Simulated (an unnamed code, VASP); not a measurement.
**Y3N in VASP and in the unnamed code**

```xyz
4
Lattice="-2.0027 2.0027 5.9787 2.0027 -2.0027 5.9787 2.0027 2.0027 -5.9787" Properties=species:S:1:pos:R:3 pbc="T T T"
Y     0.0000    0.0000    5.9787
Y     2.0027    0.0000    2.9894
Y     0.0000    2.0027    2.9894
N     0.0000    0.0000    0.0000
```

Alike in both runs: functional PBE; k mesh 16 × 16 × 16; occupations gaussian, width 0.1 eV; no spin polarisation.

The unnamed code relaxed the structure, and its values are those at the end. VASP's run is a single point on that final structure, the one shown.

```csv
,VASP,unnamed code
version,VASP 6.6.1,unnamed code
potentials or method,"VASP PAW PBE potentials, release 64 (Y_sv, N)","scalar-relativistic, plane waves, PAW"
plane-wave cutoff (eV),520,420
valence electrons in the cell,38,38
```

|  | VASP | unnamed code | unnamed code less VASP |
| --- | --- | --- | --- |
| gap on the k mesh at the Fermi level (eV) | none | none | - |
| pressure (GPa) | -0.1 | 0.0 | +0.06 |

A gap of «none» marks a metal or a gap that the smearing closes. With one functional, cell and mesh, what is left measures potentials, basis and numerics.

Run times:

|  | VASP | unnamed code |
| --- | --- | --- |
| wall time | not given | 13 min |
| run on | 1 core | 1 thread |
| processor | Intel Xeon Platinum 8259CL (Skylake/Cascade Lake) | Intel Xeon Platinum 8259CL (Skylake/Cascade Lake) |
| launch command | `mpirun -np 1 vasp_std > vasp.out` | `dft run input.yaml --threads 1 --pin off --max-ram 2560MiB --backend cpu --events-out ev --progress --plain --runs-dir out` |

Each time is that of a single run on a shared host, so it is rough. The unnamed code's time covers its whole relaxation, of 15 steps. The unnamed code was a development build.
